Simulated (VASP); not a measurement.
# TiO3 (Cm) in VASP: single point with PBE

Aim: the single point of TiO3 with PBE.

All numbers are computed with VASP 6.6.1; they aren't measurements. Logs are shortened: lines on timing, memory, paths and dates and some standing lists are left out, and cuts for length are marked.

## Step 1: The cell of the first run

The typed cell holds 4 atoms: a = 3.851 Å, b = 3.851 Å, c = 3.866 Å, α = 98.58°, β = 98.58°, γ = 89.95°.

## Step 2: Single point, PBE, collinear spin, ferromagnetic start

INCAR reads:

```
  ALGO = Normal
  EDIFF = 1E-7
  ENCUT = 520
  GGA = PE
  ISIF = 2
  ISMEAR = 0
  ISPIN = 2
  LASPH = True
  LCHARG = True
  LELF = True
  LMAXMIX = 4
  LORBIT = 11
  LREAL = False
  LVHAR = True
  LWAVE = False
  MAGMOM = 1 0 0 0
  NBANDS = 27
  NELM = 150
  PREC = Accurate
  SIGMA = 0.1
```

KPOINTS reads:

```
k-points
0
Gamma
  6 6 4
```

POSCAR reads:

```
TiO3
1.0
    2.7244249910     -2.7221730645     -0.0249086226
    2.7244249910      2.7221730645     -0.0249086226
   -0.7807525073      0.0000000000      3.7862129689
Ti O
1 3
Direct
    0.4123462672      0.4123462672      0.3327454103
    0.9124164101      0.4124885399      0.3327109235
    0.4124885399      0.9124164101      0.3327109235
    0.4124921586      0.4124921586      0.8327978735
```

Potentials or basis: VASP PAW PBE potentials, release 64 (Ti_sv, O).

Command:

```bash
cat potpaw_PBE.64/Ti_sv/POTCAR potpaw_PBE.64/O/POTCAR > POTCAR
mpirun -np 1 vasp_std > vasp.out
```

OUTCAR:

```text
EDIFF = 1E-7
   ENCUT = 520
   GGA = PE
   ISIF = 2
   ISMEAR = 0
   ISPIN = 2
   LASPH = True
   LORBIT = 11
   LREAL = False
   NELM = 150
   PREC = Accurate

 ion  position               nearest neighbor table
   1  0.412  0.412  0.333-   2 1.93   3 1.93   2 1.93   3 1.93   4 1.93   4 1.93
   2  0.912  0.412  0.333-   1 1.93   1 1.93
   3  0.412  0.912  0.333-   1 1.93   1 1.93
   4  0.412  0.412  0.833-   1 1.93   1 1.93

  LATTYP: Found a base centered monoclinic cell.
 ALAT       =     5.4490777095
 B/A-ratio  =     0.9991316731
 C/A-ratio  =     0.7094547700
 COS(beta)  =    -0.2109056413

  Lattice vectors:

 A1 = (   2.7244249910,  -2.7221730645,  -0.0249086226)
 A2 = (   2.7244249910,   2.7221730645,  -0.0249086226)
 A3 = (  -0.7807525073,   0.0000000000,   3.7862129689)

Analysis of symmetry for initial positions (statically):
=====================================================================
 Subroutine PRICEL returns:
 Original cell was already a primitive cell.

 Routine SETGRP: Setting up the symmetry group for a
 base centered monoclinic supercell.

 Subroutine GETGRP returns: Found  2 space group operations
 (whereof  2 operations were pure point group operations)
 out of a pool of  4 trial point group operations.

The static configuration has the point symmetry C_1h.

Analysis of symmetry for dynamics (positions and initial velocities):
=====================================================================
 Subroutine PRICEL returns:
 Original cell was already a primitive cell.

 Routine SETGRP: Setting up the symmetry group for a
 base centered monoclinic supercell.

 Subroutine GETGRP returns: Found  2 space group operations
 (whereof  2 operations were pure point group operations)
 out of a pool of  4 trial point group operations.

The dynamic configuration has the point symmetry C_1h.

Analysis of structural, dynamic, and magnetic symmetry:
=====================================================================
 Subroutine PRICEL returns:
 Original cell was already a primitive cell.

 Routine SETGRP: Setting up the symmetry group for a
 base centered monoclinic supercell.

 Subroutine GETGRP returns: Found  2 space group operations
 (whereof  2 operations were pure point group operations)
 out of a pool of  4 trial point group operations.

The overall configuration has the point symmetry C_1h.

 Subroutine INISYM returns: Found  2 space group operations
 (whereof  2 operations are pure point group operations),
 and found     1 'primitive' translations

----------------------------------------------------------------------------------------

                                     Primitive cell

  volume of cell :      56.0539

  direct lattice vectors                    reciprocal lattice vectors
     2.724424991 -2.722173065 -0.024908623     0.183871620 -0.183676786  0.037916047
     2.724424991  2.722173065 -0.024908623     0.183871620  0.183676786  0.037916047
    -0.780752507  0.000000000  3.786212969     0.002419298  0.000000000  0.264615034

  length of vectors
     3.851407297  3.851407297  3.865874173     0.262647218  0.262647218  0.264626093

  position of ions in fractional coordinates (direct lattice)
     0.412346267  0.412346267  0.332745410
     0.912416410  0.412488540  0.332710924
     0.412488540  0.912416410  0.332710924
     0.412492159  0.412492159  0.832797873

  ion indices of the primitive-cell ions
   primitive index   ion index
                 1           1
                 2           2
                 3           3
                 4           4

----------------------------------------------------------------------------------------

 KPOINTS: k-points

Automatic generation of k-mesh.
 Grid dimensions read from file:
 generate k-points for:    6    6    4

 Generating k-lattice:

  Cartesian coordinates                     Fractional coordinates (reciprocal lattice)
     0.030645270 -0.030612798  0.006319341     0.166666667 -0.000000000  0.000000000
     0.030645270  0.030612798  0.006319341    -0.000000000  0.166666667  0.000000000
     0.000604825  0.000000000  0.066153758     0.000000000  0.000000000  0.250000000

  Length of vectors
     0.043774536  0.043774536  0.066156523

  Shift w.r.t. Gamma in fractional coordinates (k-lattice)
     0.000000000  0.000000000  0.000000000

 Subroutine IBZKPT returns following result:
 ===========================================

 Found     47 irreducible k-points:

 Following reciprocal coordinates:
            Coordinates               Weight
  0.000000  0.000000  0.000000      1.000000
  0.166667 -0.000000  0.000000      4.000000
  0.333333 -0.000000  0.000000      4.000000
  0.500000 -0.000000  0.000000      2.000000
  0.166667  0.166667  0.000000      2.000000
  0.333333  0.166667  0.000000      4.000000
[... 16 lines left out ...]
 -0.333333  0.166667  0.250000      4.000000
 -0.166667  0.166667  0.250000      4.000000
 [... further k-points ...]
   k-points           NKPTS =     47   k-points in BZ     NKDIM =     47   number of bands    NBANDS=     27
   number of dos      NEDOS =    301   number of ions     NIONS =      4
   total plane-waves  NPLWV =  27000
   dimension x,y,z NGX =    30 NGY =   30 NGZ =   30
   dimension x,y,z NGXF=    60 NGYF=   60 NGZF=   60
   ions per type =               1   3
   NGX,Y,Z   is equivalent  to a cutoff of  12.95, 12.95, 12.90 a.u.
   NGXF,Y,Z  is equivalent  to a cutoff of  25.90, 25.90, 25.80 a.u.
 SYSTEM =  unknown system
   PREC   = accura    normal or accurate (medium, high low for compatibility)
   ISTART =      0    job   : 0-new  1-cont  2-samecut
   ICHARG =      2    charge: 1-file 2-atom 10-const
   ISPIN  =      2    spin polarized calculation?
   LNONCOLLINEAR =      F non collinear calculations
   LSORBIT =      F    spin-orbit coupling
   LASPH  =      T    aspherical Exc in radial PAW
   ENCUT  =  520.0 eV  38.22 Ry    6.18 a.u.   7.16  7.16  7.19*2*pi/ulx,y,z
   NELM   =    150;   NELMIN=  2; NELMDL= -5     # of ELM steps
   EDIFF  = 0.1E-06   stopping-criterion for ELM
   LREAL  =      F    real-space projection
   EDIFFG = 0.1E-05   stopping-criterion for IOM
   NSW    =      0    number of steps for IOM
   IBRION =     -1    ionic relax: 0-MD 1-quasi-New 2-CG
   NFREE  =      0    steps in history (QN), initial steepest desc. (CG)
   ISIF   =      2    stress and relaxation
   ISYM   =      2    0-nonsym 1-usesym 2-fastsym
   POTIM  = 0.5000    time-step for ionic-motion
   TEBEG  =    0.0;   TEEND  =   0.0 temperature during run
   PSTRESS=    0.0 pullay stress
   NELECT =      30.0000    total number of electrons
   NUPDOWN=      -1.0000    fix difference up-down
   EMIN   =  10.00;   EMAX   =-10.00  energy-range for DOS
   EFERMI =   0.00;   METHOD = LEGACY
   ISMEAR =     0;   SIGMA  =   0.10  broadening in eV -4-tet -1-fermi 0-gaus
   EFERMI_NEDOS =   21; number of points for ismear=-14 and -15
   IALGO  =     38    algorithm
   IMIX   =      4    mixing-type and parameters
     AMIX     =   0.40;   BMIX     =  1.00
     AMIX_MAG =   1.60;   BMIX_MAG =  1.00
  volume/ion in A,a.u.               =      14.01        94.57
  Fermi-wavevector in a.u.,A,eV,Ry     =   1.329168  2.511763 24.037245  1.766688
  Thomas-Fermi vector in A             =   2.458351
   LORBIT       =     11    0 simple, 1 ext, 2 COOP (PROOUT), +10 PAW based schemes
   GGA     = PE    functional components
   LHFCALC =     F    Hartree Fock is set to
   AEXX    =    0.0000 exact exchange contribution
   IVDW    =     0    specifies the selected vdW correction
   LEPSILON=     F    determine dielectric tensor
   LRPA    =     F    only Hartree local field effects (RPA)
 spin polarized calculation
 Gauss-broadening in eV      SIGMA  =   0.10
  energy-cutoff  :      520.00
  volume of cell :       56.05
 maximum number of plane-waves:      1524
 NGX is ok and might be reduce to    30
   NGX = 15   NGY = 15   NGZ = 15

 number of electron      30.0000000 magnetization      -0.0009172

 number of electron      30.0000000 magnetization       0.0002920

 Free energy of the ion-electron system (eV)
  ---------------------------------------------------
  ext. energy  EPLUGINS =         0.00000000
  ---------------------------------------------------
  free energy    TOTEN  =       -29.33118983 eV

  energy without entropy =      -29.31939369  energy(sigma->0) =      -29.32529176

 E-fermi :   0.0801     XC(G=0):  -9.1887

 val. band max:        0.0691230067   @ k =   0.5000   0.5000   0.2500
 cond. band min:       0.1025613992   @ k =  -0.1667  -0.1667   0.2500
 fundamental gap:      0.0334383925
 Fermi energy:         0.0800909666

 spin component 1

 k-point     1 :       0.0000    0.0000    0.0000
  band No.  band energies     occupation
      1     -55.9131      1.00000
      2     -32.1858      1.00000
      3     -32.1460      1.00000
      4     -32.1380      1.00000
      5     -17.2291      1.00000
      6     -16.1416      1.00000
[... 19 lines left out ...]
     26      17.2186      0.00000
     27      17.8027      0.00000
[... 667 lines left out ...]
      5     -16.7561      1.00000
      6     -16.1029      1.00000
[... 19 lines left out ...]
     26      18.2125      0.00000
     27      18.3646      0.00000

 [... further k-points ...]

 spin component 2

 k-point     1 :       0.0000    0.0000    0.0000
  band No.  band energies     occupation
      1     -55.9131      1.00000
      2     -32.1858      1.00000
      3     -32.1461      1.00000
      4     -32.1380      1.00000
      5     -17.2290      1.00000
      6     -16.1414      1.00000
[... 19 lines left out ...]
     26      17.2187      0.00000
     27      17.7933      0.00000
[... 667 lines left out ...]
      5     -16.7560      1.00000
      6     -16.1028      1.00000
[... 19 lines left out ...]
     26      18.2125      0.00000
     27      18.3646      0.00000

 [... further k-points ...]
[... 5 lines left out ...]
  --------------------------------------------------------------------------------------
  -------------------------------------------------------------------------------------
  Total        0.2094660      0.1488743      0.0613073      0.0000000      0.0000000     -0.0222217
  in kB        5.9871223      4.2552424      1.7523319      0.0000000      0.0000000     -0.6351594
  external PRESSURE =       3.9982322 kB  Pullay stress =       0.0000000 kB

 VOLUME and BASIS-vectors are now :
 -----------------------------------------------------------------------------
  energy-cutoff  :      520.00
  volume of cell :       56.05
      direct lattice vectors                 reciprocal lattice vectors
     2.724424991 -2.722173065 -0.024908623     0.183871620 -0.183676786  0.037916047
     2.724424991  2.722173065 -0.024908623     0.183871620  0.183676786  0.037916047
    -0.780752507  0.000000000  3.786212969     0.002419298  0.000000000  0.264615034

 POSITION                                       TOTAL-FORCE (eV/Angst)
 -----------------------------------------------------------------------------------
      1.98702      0.00000      1.23930         0.001925      0.000000      0.000366
      3.34984     -1.36089      1.22671        -0.000471     -0.000647      0.000778
      3.34984      1.36089      1.22671        -0.000471      0.000647      0.000778
      1.59740      0.00000      3.13260        -0.000982      0.000000     -0.001923
 -----------------------------------------------------------------------------------
    total drift:                                0.002001      0.000000      0.001257

  FREE ENERGIE OF THE ION-ELECTRON SYSTEM (eV)
  ---------------------------------------------------
  free  energy   TOTEN  =       -29.3311898300 eV

  energy  without entropy=      -29.3193936948  energy(sigma->0) =      -29.32529176

 total charge

# of ion       s       p       d       tot
------------------------------------------
    1        2.230   6.326   1.752  10.309
    2        1.596   3.310   0.000   4.906
    3        1.596   3.310   0.000   4.906
    4        1.598   3.291   0.000   4.889
--------------------------------------------------
tot          7.019  16.238   1.752  25.009

 magnetization (x)

# of ion       s       p       d       tot
------------------------------------------
    1        0.000  -0.000  -0.000  -0.000
    2        0.000   0.000   0.000   0.000
    3        0.000   0.000   0.000   0.000
    4        0.000   0.000   0.000   0.000
--------------------------------------------------
tot          0.000   0.000  -0.000   0.000
```

Run time: 3.7 min. Hardware: 1 thread of Intel Xeon Platinum 8259CL at 2.50GHz (Skylake/Cascade Lake), shared host; peak memory 0.25 GiB.

What came out:

```
Free energy                                           : -29.3312 eV
Pressure                                              : 0.4 GPa
Band gap on the k mesh                                : zero (filled and empty bands overlap)
Net moment                                            : 0.00 μB per cell
Valence electrons inside the program's atomic spheres : Ti 10.31; O 4.91, 4.89
```

Forces in eV/Å, atoms in the order of the input:
```
Ti   0.002  0.000  0.000
O    0.000 -0.001  0.001
O    0.000  0.001  0.001
O   -0.001  0.000 -0.002
```

Stress tensor (GPa, compression positive):
```
 0.60  0.00 -0.06
 0.00  0.43  0.00
-0.06  0.00  0.18
```

Caveat: the k points lie up to 0.42 Å⁻¹ apart; semilocal functionals often make such compounds metallic where correlation or magnetic order opens a gap, which also shifts bond lengths.
